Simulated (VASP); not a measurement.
Here is a VASP 6.6.1 calculation.

File INCAR:

```
  ALGO = Fast
  EDIFF = 1E-6
  ENCUT = 520
  GGA = PS
  ISIF = 2
  ISMEAR = 0
  LASPH = T
  LCHARG = F
  LREAL = F
  LWAVE = F
  NBANDS = 28
  NELM = 80
  PREC = Accurate
  SIGMA = 0.1
```

KPOINTS

```
k-points
0
Gamma
  12 12 4
```

File POSCAR:

```
Sr
1.0
    4.1898268422      0.0000000000      0.0000000000
   -2.0949134211      3.6284964828      0.0000000000
    0.0000000000      0.0000000000     13.7119896805
Sr
4
Direct
    0.0000000000      0.0000000000      0.0000000000
    0.3333333333      0.6666666667      0.2500000000
    0.0000000000      0.0000000000      0.5000000000
    0.6666666667      0.3333333333      0.7500000000
```

Potentials or basis: VASP PAW PBE potentials, release 64 (Sr_sv).

Run with:

```sh
$ cat potpaw_PBE.64/Sr_sv/POTCAR > POTCAR
$ mpirun -np 1 vasp_std > vasp.out
```

Predict the pressure.

0.0 GPa.

What does it give for the band gap on the k mesh?

Zero (bands 20 and 21 overlap by 0.18 eV).

Caveat: the PAW data sets were made with another functional, which shifts forces and pressure a little.

Timing: the PBEsol single point behind this (4 atoms in its input) took 5.5 min (wall time) on one MPI rank of Intel Xeon Platinum 8259CL (Skylake/Cascade Lake). The host was shared, so the time is rough.
